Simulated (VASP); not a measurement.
# Ru in VASP: single point with PBE

Aim: the single point of Ru with PBE.

Program: VASP 6.6.1. These are calculated values, not measurements. Logs are shortened: lines on timing, memory, paths and dates and some standing lists are left out, and cuts for length are marked.

## 1. The cell of the first run

The cell holds a slab with vacuum, 4 atoms: a = 2.720 Å, b = 2.720 Å, c = 27.379 Å, α = 90.00°, β = 90.00°, γ = 120.00°.

## 2. Single point, PBE

Contents of INCAR:

```
PREC = Accurate
ENCUT = 400
EDIFF = 1E-6
ISMEAR = 1
SIGMA = 0.1
LREAL = F
LASPH = T
NELM = 120
ALGO = Normal
ISIF = 2
LWAVE = F
LCHARG = F
LDIPOL = T
IDIPOL = 3
DIPOL = 0.5 0.5 0.335
GGA = PE
NBANDS = 36
GGA_COMPAT = F
NELMDL = -8
```

Contents of KPOINTS:

```
regular mesh
0
Gamma
  15 15 1
```

Contents of POSCAR:

```
Ru
1.0
    2.7197522755      0.0000000000      0.0000000000
   -1.3598761377      2.3553745626      0.0000000000
    0.0000000000      0.0000000000     27.3788252979
Ru
4
Direct
    0.3333333333      0.6666666667      0.2191474592
    0.6666666667      0.3333333333      0.2950283365
    0.3333333333      0.6666666667      0.3731912209
    0.6666666667      0.3333333333      0.4518461022
```

Potentials or basis: VASP PAW PBE potentials, release 64 (Ru_pv).

On the command line:

```console
cat potpaw_PBE.64/Ru_pv/POTCAR > POTCAR
mpirun -np 1 vasp_std > vasp.out
```

OUTCAR:

```text
PREC = Accurate
   ENCUT = 400
   EDIFF = 1E-6
   ISMEAR = 1
   LREAL = F
   LASPH = T
   NELM = 120
   ISIF = 2
   GGA = PE
   NELMDL = -8

 ion  position               nearest neighbor table
   1  0.333  0.667  0.219-   2 2.60   2 2.60   2 2.60
   2  0.667  0.333  0.295-   1 2.60   1 2.60   1 2.60   3 2.65   3 2.65   3 2.65
   3  0.333  0.667  0.373-   2 2.65   2 2.65   2 2.65   4 2.67   4 2.67   4 2.67
   4  0.667  0.333  0.452-   3 2.67   3 2.67   3 2.67

  LATTYP: Found a hexagonal cell.
 ALAT       =     2.7197522755
 C/A-ratio  =    10.0666614179

  Lattice vectors:

 A1 = (   2.7197522755,   0.0000000000,   0.0000000000)
 A2 = (  -1.3598761377,   2.3553745626,   0.0000000000)
 A3 = (   0.0000000000,   0.0000000000,  27.3788252979)

Analysis of symmetry for initial positions (statically):
=====================================================================
 Subroutine PRICEL returns:
 Original cell was already a primitive cell.

 Routine SETGRP: Setting up the symmetry group for a
 hexagonal supercell.

 Subroutine GETGRP returns: Found  6 space group operations
 (whereof  6 operations were pure point group operations)
 out of a pool of 24 trial point group operations.

The static configuration has the point symmetry C_3v.

Analysis of symmetry for dynamics (positions and initial velocities):
=====================================================================
 Subroutine PRICEL returns:
 Original cell was already a primitive cell.

 Routine SETGRP: Setting up the symmetry group for a
 hexagonal supercell.

 Subroutine GETGRP returns: Found  6 space group operations
 (whereof  6 operations were pure point group operations)
 out of a pool of 24 trial point group operations.

The dynamic configuration has the point symmetry C_3v.

 Subroutine INISYM returns: Found  6 space group operations
 (whereof  6 operations are pure point group operations),
 and found     1 'primitive' translations

----------------------------------------------------------------------------------------

                                     Primitive cell

  volume of cell :     175.3897

  direct lattice vectors                    reciprocal lattice vectors
     2.719752275  0.000000000  0.000000000     0.367680545  0.212280462  0.000000000
    -1.359876138  2.355374563  0.000000000     0.000000000  0.424560924  0.000000000
     0.000000000  0.000000000 27.378825298     0.000000000  0.000000000  0.036524577

  length of vectors
     2.719752275  2.719752275 27.378825298     0.424560924  0.424560924  0.036524577

  position of ions in fractional coordinates (direct lattice)
[... 93 lines left out ...]
   PSTRESS=    0.0 pullay stress
   NELECT =      56.0000    total number of electrons
   NUPDOWN=      -1.0000    fix difference up-down
   EMIN   =  10.00;   EMAX   =-10.00  energy-range for DOS
   EFERMI =   0.00;   METHOD = LEGACY
   ISMEAR =     1;   SIGMA  =   0.10  broadening in eV -4-tet -1-fermi 0-gaus
   EFERMI_NEDOS =   21; number of points for ismear=-14 and -15
   IALGO  =     38    algorithm
   IMIX   =      4    mixing-type and parameters
     AMIX     =   0.40;   BMIX     =  1.00
     AMIX_MAG =   1.60;   BMIX_MAG =  1.00
  volume/ion in A,a.u.               =      43.85       295.90
  Fermi-wavevector in a.u.,A,eV,Ry     =   1.118930  2.114470 17.034543  1.252004
  Thomas-Fermi vector in A             =   2.255565
   LORBIT       =      0    0 simple, 1 ext, 2 COOP (PROOUT), +10 PAW based schemes
   GGA     = PE    functional components
   LHFCALC =     F    Hartree Fock is set to
   AEXX    =    0.0000 exact exchange contribution
   IVDW    =     0    specifies the selected vdW correction
   LEPSILON=     F    determine dielectric tensor
   LRPA    =     F    only Hartree local field effects (RPA)
 non-spin polarized calculation
 Methfessel and Paxton  Order N= 1 SIGMA  =   0.10
  energy-cutoff  :      400.00
  volume of cell :      175.39
 maximum number of plane-waves:      3263
 NGX is ok and might be reduce to    18

 dipolmoment           0.000000      0.000000     -0.001347 electrons x Angstroem

 number of electron      55.9999969 magnetization

 dipolmoment           0.000000      0.000000      0.002067 electrons x Angstroem

 Free energy of the ion-electron system (eV)
  ---------------------------------------------------
  ext. energy  EPLUGINS =         0.00000000
  ---------------------------------------------------
  free energy    TOTEN  =       -34.77344887 eV

  energy without entropy =      -34.76898039  energy(sigma->0) =      -34.77195938

 E-fermi :   0.5554     XC(G=0):  -5.1703

 val. band max:        0.5496910357   @ k =   0.4000   0.1333   0.0000
 cond. band min:       0.5569502680   @ k =   0.1333   0.1333   0.0000
 fundamental gap:      0.0072592323
 Fermi energy:         0.5554178468

 k-point     1 :       0.0000    0.0000    0.0000
  band No.  band energies     occupation
      1     -43.0476      2.00000
      2     -42.5952      2.00000
      3     -42.2829      2.00000
      4     -42.2829      2.00000
      5     -42.1719      2.00000
      6     -42.1719      2.00000
[... 925 lines left out ...]
     35       7.1165      0.00000
     36       7.2162      0.00000

 [... further k-points ...]

------------------------ aborting loop because EDIFF is reached ----------------------------------------

 vacuum level on the upper side and lower side of the slab       (xc-potential included)        -0.143        -0.195

  FORCE on cell =-STRESS in cart. coord.  units (eV):
  Direction    XX          YY          ZZ          XY          YZ          ZX
  --------------------------------------------------------------------------------------
  -------------------------------------------------------------------------------------
  Total       -3.6131891     -3.6131891     -1.6807555     -0.0000000      0.0000000      0.0000000
  in kB      -33.0063224    -33.0063224    -15.3536265     -0.0000000      0.0000000      0.0000000
  external PRESSURE =     -27.1220905 kB  Pullay stress =       0.0000000 kB

 VOLUME and BASIS-vectors are now :
 -----------------------------------------------------------------------------
  energy-cutoff  :      400.00
  volume of cell :      175.39
      direct lattice vectors                 reciprocal lattice vectors
     2.719752275  0.000000000  0.000000000     0.367680545  0.212280462  0.000000000
    -1.359876138  2.355374563  0.000000000     0.000000000  0.424560924  0.000000000
     0.000000000  0.000000000 27.378825298     0.000000000  0.000000000  0.036524577

 POSITION                                       TOTAL-FORCE (eV/Angst)
 -----------------------------------------------------------------------------------
     -0.00000      1.57025      6.00000         0.000000      0.000000      0.008386
      1.35988      0.78512      8.07753        -0.000000     -0.000000     -0.038461
     -0.00000      1.57025     10.21754         0.000000      0.000000      0.661711
      1.35988      0.78512     12.37102         0.000000      0.000000     -0.631636
 -----------------------------------------------------------------------------------
    total drift:                                0.000000     -0.000000     -0.000130

  FREE ENERGIE OF THE ION-ELECTRON SYSTEM (eV)
  ---------------------------------------------------
  free  energy   TOTEN  =       -34.7734488748 eV

  energy  without entropy=      -34.7689803851  energy(sigma->0) =      -34.77195938

 vacuum level on the upper side and lower side of the slab         5.441         5.385
```

OSZICAR:

```text
N       E                     dE             d eps       ncg     rms          rms(c)
DAV:   1     0.430517681529E+03    0.43052E+03   -0.32276E+04  2664   0.117E+03
DAV:   2    -0.255480836368E+02   -0.45607E+03   -0.44350E+03  2192   0.375E+02
DAV:   3    -0.371641990441E+02   -0.11616E+02   -0.11002E+02  2212   0.595E+01
[... 21 lines left out ...]
DAV:  25    -0.347734256862E+02   -0.28976E-04   -0.10863E-06  1336   0.375E-03    0.236E-03
DAV:  26    -0.347734406000E+02   -0.14914E-04   -0.37522E-07  1188   0.208E-03    0.197E-03
DAV:  27    -0.347734465217E+02   -0.59217E-05   -0.23811E-07  1184   0.229E-03    0.564E-04
DAV:  28    -0.347734484014E+02   -0.18797E-05   -0.96800E-08  1124   0.127E-03    0.230E-04
DAV:  29    -0.347734488748E+02   -0.47340E-06   -0.24709E-08  1128   0.559E-04
   1 F= -.34773449E+02 E0= -.34771959E+02  d E =-.446849E-02
```

stdout:

```text
POSCAR found type information on POSCAR Ru
 POSCAR found :  1 types and       4 ions
 scaLAPACK will be used
 LDA part: xc-table for (Slater+PW92), standard interpolation
 POSCAR, INCAR and KPOINTS ok, starting setup
 FFT: planning ... GRIDC
 FFT: planning ... GRID_SOFT
 FFT: planning ... GRID
 WAVECAR not read
 entering main loop
```

Run time: 6 min. Hardware: 1 thread of Intel Xeon 8481C, shared host; peak memory 0.27 GiB.

Results:

```
Free energy            : -34.7734 eV
Largest force          : 0.662 eV/Å
Band gap on the k mesh : zero (bands 28 and 29 overlap by 2.28 eV)
```

Forces on the atoms (eV/Å):
```
Ru   0.000  0.000  0.008
Ru   0.000  0.000 -0.038
Ru   0.000  0.000  0.662
Ru   0.000  0.000 -0.632
```

Levels at points of the mesh, in eV from the Fermi level:
| k point | band 25 | band 26 | band 27 | band 28 | band 29 | band 30 | band 31 | band 32 |
| --- | --- | --- | --- | --- | --- | --- | --- | --- |
| (0.00, 0.00, 0.00) | -1.92 | -1.92 | -1.71 | -0.85 | -0.85 | 0.13 | 0.15 | 0.15 |
